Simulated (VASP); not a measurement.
# RuS (P-6m2) in VASP: single point with LDA+U

Aim: the single point of RuS with LDA+U.

Everything below comes from runs of VASP 6.6.1. Logs are shortened: lines on timing, memory, paths and dates and some standing lists are left out, and cuts for length are marked.

### 1 The cell of the first run

The structure is hexagonal, space group P-6m2 (No. 187). The conventional cell has a = 3.369 Å, b = 3.369 Å, c = 3.288 Å, α = 90.00°, β = 90.00°, γ = 120.00°. Within 3.4 Å of Ru (site symmetry -6m2) lie 6 S at 2.55 Å and 8 Ru at 3.29 to 3.37 Å. S (site symmetry -6m2) has 6 Ru at 2.55 Å and 8 S at 3.29 to 3.37 Å within 3.4 Å.

### 2 Single point, LDA+U, collinear spin, ferromagnetic start

Input file INCAR:

```
ALGO     = Normal         # electronic algorithm
EDIFF    = 1E-6           # SCF threshold, eV
ENCUT    = 500            # plane-wave cutoff, eV
GGA      = CA             # functional
GGA_COMPAT= False        
ISIF     = 2              # what is computed and relaxed
ISMEAR   = 0              # smearing method
ISPIN    = 2              # spin polarisation
LASPH    = True           # aspherical terms in the spheres
LCHARG   = False          # write CHGCAR
LDAU     = True           # DFT+U
LDAUJ    = 0 0          
LDAUL    = 2 -1           # shell
LDAUPRINT= 1            
LDAUTYPE = 2            
LDAUU    = 5 0            # U, eV
LMAXMIX  = 4              # l up to which the mixer works
LORBIT   = 11             # projections on sites
LREAL    = False          # projectors in reciprocal space
LWAVE    = False          # write WAVECAR
MAGMOM   = -0.24 0        # initial moments
NBANDS   = 21             # bands
NELM     = 200            # most SCF steps
PREC     = Accurate       # precision mode
SIGMA    = 0.05           # smearing width, eV
```

Input file KPOINTS:

```
k-points
0
Gamma
  6 6 6
```

Input file POSCAR:

```
RuS
1.0
    3.3689683200      0.0000000000      0.0000000000
   -1.6844841600      2.9176121500      0.0000000000
    0.0000000000      0.0000000000      3.2879461700
Ru S
1 1
Direct
    0.0000000000      0.0000000000      0.0000000000
    0.6666666667      0.3333333333      0.5000000000
```

Potentials or basis: VASP PAW LDA potentials, release 64 (Ru_pv, S).

On the command line:

```console
> cat potpaw_LDA.64/Ru_pv/POTCAR potpaw_LDA.64/S/POTCAR > POTCAR
> mpirun -np 1 vasp_std > vasp.out
```

OUTCAR:

```text
EDIFF = 1E-6
   ENCUT = 500
   GGA = CA
   ISIF = 2
   ISMEAR = 0
   ISPIN = 2
   LASPH = True
   LORBIT = 11
   LREAL = False
   NELM = 200
   PREC = Accurate

 ion  position               nearest neighbor table
   1  0.000  0.000  0.000-   2 2.55   2 2.55   2 2.55   2 2.55   2 2.55   2 2.55
   2  0.667  0.333  0.500-   1 2.55   1 2.55   1 2.55   1 2.55   1 2.55   1 2.55

  LATTYP: Found a hexagonal cell.
 ALAT       =     3.3689683200
 C/A-ratio  =     0.9759504565

  Lattice vectors:

 A1 = (   3.3689683200,   0.0000000000,   0.0000000000)
 A2 = (  -1.6844841600,   2.9176121500,   0.0000000000)
 A3 = (   0.0000000000,   0.0000000000,   3.2879461700)

Analysis of symmetry for initial positions (statically):
=====================================================================
 Subroutine PRICEL returns:
 Original cell was already a primitive cell.

 Routine SETGRP: Setting up the symmetry group for a
 hexagonal supercell.

 Subroutine GETGRP returns: Found 12 space group operations
 (whereof 12 operations were pure point group operations)
 out of a pool of 24 trial point group operations.

The static configuration has the point symmetry D_3h.

Analysis of symmetry for dynamics (positions and initial velocities):
=====================================================================
 Subroutine PRICEL returns:
 Original cell was already a primitive cell.

 Routine SETGRP: Setting up the symmetry group for a
 hexagonal supercell.

 Subroutine GETGRP returns: Found 12 space group operations
 (whereof 12 operations were pure point group operations)
 out of a pool of 24 trial point group operations.

The dynamic configuration has the point symmetry D_3h.

Analysis of structural, dynamic, and magnetic symmetry:
[... 177 lines left out ...]
  o =  0.3524  v =  0.0000 -0.0000 -0.0000  1.0000  0.0000  0.0000  0.0000  0.0000  0.0000  0.0000      0.0000  0.0000  0.0000  0.0000  0.0000  0.0000  0.0000  0.0000  0.0000  0.0000
  o =  0.3524  v =  0.0000  1.0000 -0.0000  0.0000 -0.0000  0.0000  0.0000  0.0000  0.0000  0.0000      0.0000  0.0000  0.0000  0.0000  0.0000  0.0000  0.0000  0.0000  0.0000  0.0000
  o =  0.5157  v =  0.0000 -0.0000 -0.0000  0.0000 -1.0000  0.0000  0.0000  0.0000  0.0000  0.0000      0.0000  0.0000  0.0000  0.0000  0.0000  0.0000  0.0000  0.0000  0.0000  0.0000
  o =  0.5157  v =  1.0000  0.0000  0.0000  0.0000  0.0000  0.0000  0.0000  0.0000  0.0000  0.0000      0.0000  0.0000  0.0000  0.0000  0.0000  0.0000  0.0000  0.0000  0.0000  0.0000
  o =  0.7692  v =  0.0000  0.0000  0.0000  0.0000  0.0000  0.0000  0.0000  0.0000  1.0000 -0.0000      0.0000  0.0000  0.0000  0.0000  0.0000  0.0000  0.0000  0.0000  0.0000  0.0000
  o =  0.7692  v =  0.0000  0.0000  0.0000  0.0000  0.0000  0.0000  1.0000 -0.0000 -0.0000  0.0000      0.0000  0.0000  0.0000  0.0000  0.0000  0.0000  0.0000  0.0000  0.0000  0.0000
  o =  0.8501  v =  0.0000  0.0000  0.0000  0.0000  0.0000  1.0000  0.0000  0.0000  0.0000  0.0000      0.0000  0.0000  0.0000  0.0000  0.0000  0.0000  0.0000  0.0000  0.0000  0.0000
  o =  0.8501  v =  0.0000  0.0000  0.0000  0.0000  0.0000  0.0000 -0.0000 -0.0000  0.0000  1.0000      0.0000  0.0000  0.0000  0.0000  0.0000  0.0000  0.0000  0.0000  0.0000  0.0000
  o =  0.8943  v =  0.0000  0.0000  0.0000  0.0000  0.0000  0.0000 -0.0000 -1.0000  0.0000 -0.0000      0.0000  0.0000  0.0000  0.0000  0.0000  0.0000  0.0000  0.0000  0.0000  0.0000

 number of electron      20.0000003 magnetization      -2.3364607

 Free energy of the ion-electron system (eV)
  ---------------------------------------------------
  ext. energy  EPLUGINS =         0.00000000
  ---------------------------------------------------
  free energy    TOTEN  =        -9.50402188 eV

  energy without entropy =       -9.50227602  energy(sigma->0) =       -9.50314895

 E-fermi :   9.1641     XC(G=0): -12.1253

 val. band max:        9.1590272052   @ k =   0.1667   0.1667   0.0000
 cond. band min:       9.1829876384   @ k =   0.5000   0.0000   0.1667
 fundamental gap:      0.0239604332
 Fermi energy:         9.1640815359

 spin component 1

 k-point     1 :       0.0000    0.0000    0.0000
  band No.  band energies     occupation
      1     -32.8533      1.00000
      2     -32.4493      1.00000
      3     -32.4493      1.00000
      4      -6.1820      1.00000
      5       5.3438      1.00000
      6       5.3438      1.00000
[... 1145 lines left out ...]
     20      26.3630      0.00000
     21      27.4498      0.00000

 [... further k-points ...]

------------------------ aborting loop because EDIFF is reached ----------------------------------------

  FORCE on cell =-STRESS in cart. coord.  units (eV):
  Direction    XX          YY          ZZ          XY          YZ          ZX
  --------------------------------------------------------------------------------------
  -------------------------------------------------------------------------------------
  Total       -2.4752577     -2.4752577     -2.8176029      0.0000000      0.0000000      0.0000000
  in kB     -122.7105254   -122.7105254   -139.6822391      0.0000000      0.0000000      0.0000000
  external PRESSURE =    -128.3677633 kB  Pullay stress =       0.0000000 kB

 VOLUME and BASIS-vectors are now :
 -----------------------------------------------------------------------------
  energy-cutoff  :      500.00
  volume of cell :       32.32
      direct lattice vectors                 reciprocal lattice vectors
     3.368968320  0.000000000  0.000000000     0.296826775  0.171373018  0.000000000
    -1.684484160  2.917612150  0.000000000     0.000000000  0.342746036  0.000000000
     0.000000000  0.000000000  3.287946170     0.000000000  0.000000000  0.304141232

 POSITION                                       TOTAL-FORCE (eV/Angst)
 -----------------------------------------------------------------------------------
      0.00000      0.00000      0.00000         0.000000      0.000000      0.000000
      1.68448      0.97254      1.64397        -0.000000      0.000000      0.000000
 -----------------------------------------------------------------------------------
    total drift:                               -0.000000      0.000000      0.000000

  FREE ENERGIE OF THE ION-ELECTRON SYSTEM (eV)
  ---------------------------------------------------
  free  energy   TOTEN  =        -9.5040218847 eV

  energy  without entropy=       -9.5022760191  energy(sigma->0) =       -9.50314895

 total charge

# of ion       s       p       d       tot
------------------------------------------
    1        0.245   6.170   6.029  12.445
    2        1.352   2.255   0.000   3.607
--------------------------------------------------
tot          1.597   8.426   6.029  16.052

 magnetization (x)

# of ion       s       p       d       tot
------------------------------------------
    1       -0.025  -0.016  -2.182  -2.224
    2       -0.045  -0.037   0.000  -0.082
--------------------------------------------------
tot         -0.071  -0.053  -2.182  -2.306
```

stdout:

```text
POSCAR found type information on POSCAR RuS
 POSCAR found :  2 types and       2 ions
 scaLAPACK will be used
 LDA part: xc-table for (Slater(with rela. corr.)+CA(PZ))
 , standard interpolation
 POSCAR, INCAR and KPOINTS ok, starting setup
 FFT: planning ... GRIDC
 FFT: planning ... GRID_SOFT
 FFT: planning ... GRID
 WAVECAR not read
 entering main loop
```

Run time: 52 s. Hardware: 1 thread of Intel Xeon (Emerald Rapids), shared host; peak memory 0.16 GiB.

What came out:

| Property | Result |
| --- | --- |
| Free energy | -9.5040 eV |
| Pressure | -12.8 GPa |
| Net moment | -2.34 μB per cell |
| Site moments | Ru -2.22; S -0.08 μB |
| Valence electrons inside the program's atomic spheres | Ru 12.45; S 3.61 |

Eigenvalues of the final occupation matrices:
```
    site  spin  trace               eigenvalues
site 1 d     1   1.94  0.21 0.35 0.35 0.52 0.52
site 1 d     2   4.13  0.77 0.77 0.85 0.85 0.89
```

Caveat: the cell stands under tension; an empty level that is flat over the whole mesh can mark a ghost state of the potentials, or a narrow d or f band. The state reached can hang on the start; a lower one may exist.
